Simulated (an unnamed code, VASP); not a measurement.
**SnTe in VASP and in the unnamed code**

INCAR

```
SYSTEM = SnTe
PREC = Accurate
ENCUT = 520
EDIFF = 1E-7
ISMEAR = 0
SIGMA = 0.1
LREAL = .False.
LASPH = .True.
NELM = 80
ALGO = Normal
ISIF = 2
LWAVE = .False.
LCHARG = .True.
GGA = PE
LELF = .True.
LVHAR = .True.
NBANDS = 28
```

The input KPOINTS:

```
Automatic mesh
0
Gamma
  6 6 6
  0 0 0
```

Contents of POSCAR:

```
SnTe
1.0
    1.9165483962      1.1065197325     10.2384340377
   -1.9165483962      1.1065197325     10.2384340377
    0.0000000000     -2.2130394649     10.2384340377
Sn Te
2 2
Direct
    0.2092000000      0.2092000000      0.2092000000
    0.7908000000      0.7908000000      0.7908000000
    0.3917000000      0.3917000000      0.3917000000
    0.6083000000      0.6083000000      0.6083000000
```

Input for the unnamed code:

```yaml
crystal:
  lattice:
    - [1.9165483962, 1.1065197325, 10.2384340377]
    - [-1.9165483962, 1.1065197325, 10.2384340377]
    - [0.0, -2.2130394649, 10.2384340377]
  atoms:
    - { symbol: Sn, position: [0.2092, 0.2092, 0.2092] }
    - { symbol: Sn, position: [0.7908, 0.7908, 0.7908] }
    - { symbol: Te, position: [0.3917, 0.3917, 0.3917] }
    - { symbol: Te, position: [0.6083, 0.6083, 0.6083] }
basis:
  ecutwfc: 420
kpoints:
  mp_grid: { grid: [6, 6, 6] }
hamiltonian:
  xc: pbe
scf:
  occupations: { method: gaussian, width: 0.1 }
  lower_state_search: "off"
output:
  forces: true
  stress: true
  eigenvalues: true
```

Alike in both runs: task single point; functional PBE; k mesh 6 × 6 × 6; occupations gaussian, width 0.1 eV; no spin polarisation.

```csv
,VASP,unnamed code
version,VASP 6.6.1,unnamed code
potentials or method,"VASP PAW PBE potentials, release 64 (Sn_d, Te)","scalar-relativistic, plane waves, PAW"
plane-wave cutoff (eV),520,420
valence electrons in the cell,40,60
```

|  | VASP | unnamed code | unnamed code less VASP |
| --- | --- | --- | --- |
| gap on the k mesh at the Fermi level (eV) | none | none | - |
| pressure (GPa) | 1.6 | 1.6 | +0.02 |
| traceless stress, the component that is largest in VASP (GPa) | -5.24 | -5.24 | +0.001 |
| rms of the force components (eV/Å) | 0.449 | 0.454 | +0.0041 |

Atom by atom the forces differ by 0.004 eV/Å (rms over components). A gap of «none» marks a metal or a gap that the smearing closes. VASP's potentials hold 40 valence electrons a cell and the unnamed code's 60, so a difference there can come from the potentials and not from the codes.

Spin-orbit coupling is off throughout.

Cost of the runs:

- unnamed code: 8.2 s of wall time on 1 thread of an Arm Neoverse V1, started by `dft run input.yaml --threads 1 --pin off --max-ram 2560MiB --backend cpu --events-out ev --progress --plain --runs-dir out`.

Each time is that of a single run on a host shared with other jobs, which can slow it. A run may also have computed things that aren't shown. The unnamed code was a development build. These times show the scale of the cost.
